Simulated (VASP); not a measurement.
# BaTiO3 in VASP: further runs, part 2 of 3

VASP 6.6.1.

### Step 4. Electric field gradients, PBEsol (equal xy, yz and zx shear strains of +1 %)

INCAR reads:

```
SYSTEM = BaTiO3
PREC = Accurate ; ENCUT = 520
EDIFF = 1E-8 ; ISMEAR = -1
SIGMA = 0.03 ; LREAL = .FALSE.
LASPH = .TRUE. ; NELM = 80
ALGO = Normal ; ISIF = 2
LWAVE = .FALSE. ; LCHARG = .FALSE.
GGA = PS ; LEFG = .TRUE.
NBANDS = 28
```

KPOINTS reads:

```
Automatic mesh
0
G
  7 7 7
  0 0 0
```

POSCAR reads:

```
BaTiO3
1.0
    3.9998000000      0.0199990000      0.0199990000
    0.0199990000      3.9998000000      0.0199990000
    0.0200900000      0.0200900000      4.0180000000
Ba Ti O
1 1 3
Direct
    0.0000000000      0.0000000000      0.0000000000
    0.5000000000      0.5000000000      0.5000000000
    0.5000000000      0.5000000000      0.0000000000
    0.5000000000      0.0000000000      0.5000000000
    0.0000000000      0.5000000000      0.5000000000
```

Potentials or basis: VASP PAW PBE potentials, release 64 (Ba_sv, Ti_sv, O).

On the command line:

```bash
cat potpaw_PBE.64/Ba_sv/POTCAR potpaw_PBE.64/Ti_sv/POTCAR potpaw_PBE.64/O/POTCAR > POTCAR
mpirun -np 1 vasp_std > vasp.out
```

OUTCAR:

```text
SYSTEM = BaTiO3
   PREC = Accurate
   ENCUT = 520
   EDIFF = 1E-8
   ISMEAR = -1
   LREAL = .FALSE.
   LASPH = .TRUE.
   NELM = 80
   ISIF = 2
   GGA = PS

 ion  position               nearest neighbor table
   1  0.000  0.000  0.000-   3 2.81   3 2.81   4 2.82   5 2.82   5 2.82   4 2.82   3 2.84   3 2.84
                             4 2.85   5 2.85   4 2.85   5 2.85   2 3.46   2 3.46   2 3.46   2 3.46
   2  0.500  0.500  0.500-   4 2.00   5 2.00   4 2.00   5 2.00   3 2.01   3 2.01   1 3.46   1 3.46
                             1 3.46   1 3.46   1 3.46   1 3.46   1 3.50   1 3.50
   3  0.500  0.500  0.000-   2 2.01   2 2.01   1 2.81   1 2.81   1 2.84   1 2.84
   4  0.500  0.000  0.500-   2 2.00   2 2.00   1 2.82   1 2.82   1 2.85   1 2.85
   5  0.000  0.500  0.500-   2 2.00   2 2.00   1 2.82   1 2.82   1 2.85   1 2.85

  LATTYP: Found a base centered monoclinic cell.
 ALAT       =     5.6849949728
 B/A-ratio  =     0.9900252466
 C/A-ratio  =     0.7067905017
 COS(beta)  =    -0.0141062544

  Lattice vectors:

 A1 = (  -3.9998000000,  -0.0199990000,  -0.0199990000)
 A2 = (  -0.0199990000,  -3.9998000000,  -0.0199990000)
 A3 = (   0.0200900000,   0.0200900000,   4.0180000000)

Analysis of symmetry for initial positions (statically):
=====================================================================
 Subroutine PRICEL returns:
 Original cell was already a primitive cell.

 Routine SETGRP: Setting up the symmetry group for a
 base centered monoclinic supercell.

 Subroutine GETGRP returns: Found  4 space group operations
 (whereof  4 operations were pure point group operations)
 out of a pool of  4 trial point group operations.

The static configuration has the point symmetry C_2h.

Analysis of symmetry for dynamics (positions and initial velocities):
[... 924 lines left out ...]
  Total       -0.9930009     -0.9930009     -1.3341860     -0.4940531     -0.4923121     -0.4923121
  in kB      -24.7517677    -24.7517677    -33.2562237    -12.3148804    -12.2714824    -12.2714826
  external PRESSURE =     -27.5865864 kB  Pullay stress =       0.0000000 kB

 VOLUME and BASIS-vectors are now :
 -----------------------------------------------------------------------------
  energy-cutoff  :      520.00
  volume of cell :       64.28
      direct lattice vectors                 reciprocal lattice vectors
     3.999800000  0.019999000  0.019999000     0.250024940 -0.001243905 -0.001243905
     0.019999000  3.999800000  0.019999000    -0.001243905  0.250024940 -0.001243905
     0.020090000  0.020090000  4.018000000    -0.001238271 -0.001238271  0.248892423

 POSITION                                       TOTAL-FORCE (eV/Angst)
 -----------------------------------------------------------------------------------
      0.00000      0.00000      0.00000         0.000000     -0.000000      0.000000
      2.01994      2.01994      2.02900        -0.000000     -0.000000      0.000000
      2.00990      2.00990      0.02000         0.000000      0.000000      0.000000
      2.00995      0.02004      2.01900         0.000000     -0.000000     -0.000000
      0.02004      2.00995      2.01900         0.000000      0.000000      0.000000
 -----------------------------------------------------------------------------------
    total drift:                                0.000000      0.000000     -0.000000

  FREE ENERGIE OF THE ION-ELECTRON SYSTEM (eV)
  ---------------------------------------------------
  free  energy   TOTEN  =       -41.9658667905 eV

  energy  without entropy=      -41.9658667904  energy(sigma->0) =      -41.96586679

 Electric field gradients (V/A^2)
---------------------------------------------------------------------
 ion       V_xx      V_yy      V_zz      V_xy      V_xz      V_yz
---------------------------------------------------------------------
   1      -0.378    -0.378     0.755     6.845     6.621     6.621
   2      -1.979    -1.979     3.959    -1.813    -1.798    -1.798
   3     -12.239   -12.239    24.477    -0.015     1.382     1.382
   4     -11.922    22.333   -10.410     1.359    -0.064     1.345
   5      22.333   -11.922   -10.410     1.359     1.345    -0.064
---------------------------------------------------------------------

 Electric field gradients after diagonalization (V/A^2)
 (convention: |V_zz| > |V_xx| > |V_yy|)
----------------------------------------------------------------------
 ion       V_xx      V_yy      V_zz     asymmetry (V_yy - V_xx)/ V_zz
----------------------------------------------------------------------
   1      -7.223    -6.178    13.401       0.078
   2      -4.552    -0.166     4.718       0.929
   3     -12.358   -12.224    24.581       0.005
   4     -11.985   -10.456    22.441       0.068
   5     -11.985   -10.456    22.441       0.068
----------------------------------------------------------------------

           NMR quadrupolar parameters

 Cq : quadrupolar parameter    Cq=e*Q*V_zz/h
 eta: asymmetry parameters     (V_yy - V_xx)/ V_zz
 Q  : nuclear electric quadrupole moment in mb (millibarn)
----------------------------------------------------------------------
 ion       Cq(MHz)       eta       Q (mb)
----------------------------------------------------------------------
   1       0.032       0.078       1.000
   2       0.011       0.929       1.000
   3       0.059       0.005       1.000
   4       0.054       0.068       1.000
   5       0.054       0.068       1.000
----------------------------------------------------------------------
```

stdout:

```text
POSCAR found type information on POSCAR BaTiO
 POSCAR found :  3 types and       5 ions
 scaLAPACK will be used
 -----------------------------------------------------------------------------
|                                                                             |
|                                                                             |
|     You enforced a specific xc type in the INCAR file but a different       |
|     I HOPE YOU KNOW WHAT YOU ARE DOING!                                     |
|                                                                             |
 -----------------------------------------------------------------------------

 LDA part: xc-table for (Slater+PW92), standard interpolation
 POSCAR, INCAR and KPOINTS ok, starting setup
 FFT: planning ... GRIDC
 FFT: planning ... GRID_SOFT
 FFT: planning ... GRID
 WAVECAR not read
 entering main loop
ion   1

ion   2

ion   3
[... 18 lines left out ...]
     0.0000293    -1.2360694     0.0019977     6.8280551    -1.2243476   -13.2160637
     0.0000403    -1.2360692     0.0019977     6.8280537    -1.2243473   -13.2160611
     0.0000555    -1.2360688     0.0019977     6.8280514    -1.2243470   -13.2160568
     0.0000765    -1.2360682     0.0019977     6.8280476    -1.2243464   -13.2160494
```

It took 2.4 min on 1 thread of Intel Xeon Platinum 8488C (Sapphire Rapids), shared host; peak memory 0.3 GiB.

Results:

| Property | Result |
| --- | --- |
| Free energy | -41.9659 eV |
| Pressure | -2.8 GPa |
| Band gap on the k mesh | 1.73 eV (least direct gap 1.79 eV) |
| Largest electric field gradient by atom | Ba +13.4; Ti +4.7; O +24.6, +22.4 (each value once) V/Å² |

Stress tensor (GPa, compression positive):
```
-2.48 -1.23 -1.23
-1.23 -2.48 -1.23
-1.23 -1.23 -3.33
```

Levels at points of the mesh, in eV from the valence-band top:
| k point | band 16 | band 17 | band 18 | band 19 | band 20 | band 21 | band 22 | band 23 | band 24 | band 25 |
| --- | --- | --- | --- | --- | --- | --- | --- | --- | --- | --- |
| (0.00, 0.00, 0.00) | -1.06 | -1.01 | -0.15 | -0.06 | -0.06 | 1.73 | 1.73 | 1.78 | 3.95 | 3.99 |

Electric field gradients, principal values (V/Å²):
```tsv
atom	least	middle	greatest (by size)
1 Ba	-6.178	-7.223	13.401
2 Ti	-0.166	-4.552	4.718
3 O	-12.224	-12.358	24.581
4 O	-10.456	-11.985	22.441
5 O	-10.456	-11.985	22.441
```

Caveat: the cell differs from its parent crystal (equal xy, yz and zx shear strains of +1 %); without QUAD_EFG the Cq values of the log hold for a quadrupole moment of 1 mb, not for the nuclei; the PAW data sets were made with another functional, which shifts forces and pressure a little; spin-orbit coupling is left out, which moves the levels of the heavy elements.

[end of part 2 of 3]
